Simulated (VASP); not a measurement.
Runs of VASP 6.6.1 on Ca2C. The structure is that of space group Fm-3m (No. 225), or close to it. The cells are those of the table. 

| task | level | potentials or basis | cell | k mesh | cutoff (eV) | smearing | gap on the mesh (eV) | pressure (GPa) |
| --- | --- | --- | --- | --- | --- | --- | --- | --- |
| relaxation of cell and atoms | PBEsol | VASP PAW PBE potentials, release 64 (C, Ca_sv) | relaxed from a = 4.443 Å, angles 60.0°, 3 atoms | 6 × 6 × 6 | 600 | fermi-dirac 0.02 eV | 0.16 | 0.0 |
| single point | PBE | VASP PAW PBE potentials, release 64 (C, Ca_sv) | a = 4.424 Å, angles 60.0°, 3 atoms | 8 × 8 × 8 | 520 | fermi-dirac 0.02 eV | 0.20 | 0.9 |
| single point | PBE | VASP PAW PBE potentials, release 64 (C, Ca_sv) | a = 4.424 Å, angles 60.0°, 3 atoms | 4 × 4 × 4 | 520 | gaussian 0.01 eV | 0.20 | 0.9 |
| single point | LDA | VASP PAW LDA potentials, release 64 (C, Ca_sv) | a = 4.325 Å, angles 60.0°, 3 atoms | 6 × 6 × 6 | 520 | fermi-dirac 0.02 eV | 0.11 | (a) |
| single point | LDA | VASP PAW LDA potentials, release 64 (C, Ca_sv) | a = 4.424 Å, angles 60.0°, 3 atoms | 8 × 8 × 8 | 520 | gaussian 0.01 eV | 0.19 | -3.5 |
| single point | r2SCAN | VASP PAW PBE potentials, release 64 (C, Ca_sv) | a = 4.424 Å, angles 60.0°, 3 atoms | 8 × 8 × 8 | 520 | gaussian 0.01 eV | (b) | 0.4 |
| dielectric tensor | PBE | VASP PAW PBE potentials, release 64 (C, Ca_sv) | a = 4.424 Å, angles 60.0°, 3 atoms | 6 × 6 × 6 | 520 | gaussian 0.01 eV | 0.20 | - |

Alike in all rows: no spin polarisation.

Problem. Fill in the values left out.

Solution. (a) 0.3; (b) 0.40.

Caveats: some runs use coarse meshes; the structure was generated, so it needn't be the stable form of Ca2C; semilocal functionals underestimate gaps, and a narrow one can read as zero; the PAW data sets were made with another functional, which shifts forces and pressure a little (at least some runs); the cell stands under tension (at least some runs); the gap is small at this level, which inflates the dielectric constant (at least some runs).

A k mesh can miss the band edges.

Cost: 7 timed runs behind this (inputs of 3 atoms) needed 12 s to 6.4 min of wall time each (median 40 s), on one MPI rank of Intel Xeon Platinum 8488C (Sapphire Rapids). Of these: PBE single point (2 runs), 13 to 38 s each; LDA single point (2 runs), 12 to 43 s each; PBEsol cell relaxation, 40 s; r2SCAN single point, 3.8 min. Launch command: `mpirun -np 1 vasp_std > vasp.out`. The times give a sense of scale, and aren't a controlled comparison. The hosts were shared, so the times are rough.
